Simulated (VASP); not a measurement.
**SrTiO3: single point with PBEsol**

Crystal: SrTiO3.

```xyz
5
Lattice="3.8911 0.0000 0.0000 0.0000 3.8911 0.0000 0.0000 0.0000 3.8911" Properties=species:S:1:pos:R:3 pbc="T T T"
Sr    1.9456    1.9456    1.9456
Ti    0.0000    0.0000    0.0000
O     1.9456    0.0000    0.0000
O     0.0000    1.9456    0.0000
O     0.0000    0.0000    1.9456
```

```
Program             : VASP 6.6.1
Task                : single point
Functional          : PBEsol
Potentials or basis : VASP PAW PBE potentials, release 64 (Sr_sv, Ti_sv, O)
Cutoff              : 600 eV
k mesh              : 4 × 4 × 4
Occupations         : gaussian, width 0.02 eV
Spin                : no spin polarisation
```

```yaml
Pressure: 0.6 GPa
Band_gap_on_the_k_mesh: 1.80 eV (least direct gap 2.15 eV)
```

Levels at points of the mesh, in eV from the valence-band top:
```tsv
k point	band 16	band 17	band 18	band 19	band 20	band 21	band 22	band 23	band 24	band 25
(0.00, 0.00, 0.00)	-1.21	-1.21	-0.35	-0.35	-0.35	1.80	1.80	1.80	4.39	4.39
(0.50, 0.00, 0.00)	-2.42	-2.42	-2.07	-0.74	-0.74	1.98	3.82	3.82	4.41	6.64
(0.50, 0.50, 0.00)	-2.95	-1.74	-1.60	-1.60	-0.10	3.82	3.82	4.28	5.39	7.89
(0.50, 0.50, 0.50)	-3.82	-3.82	0.00	0.00	0.00	4.51	4.51	4.51	6.90	6.90
```

Run time: 39 s on 1 thread of Intel(R) Xeon(R) Processor (Emerald Rapids), with other jobs on the host, peak memory 0.18 GiB.

Caveat: the PAW data sets were made with another functional, which shifts forces and pressure a little. A k mesh can miss the band edges.
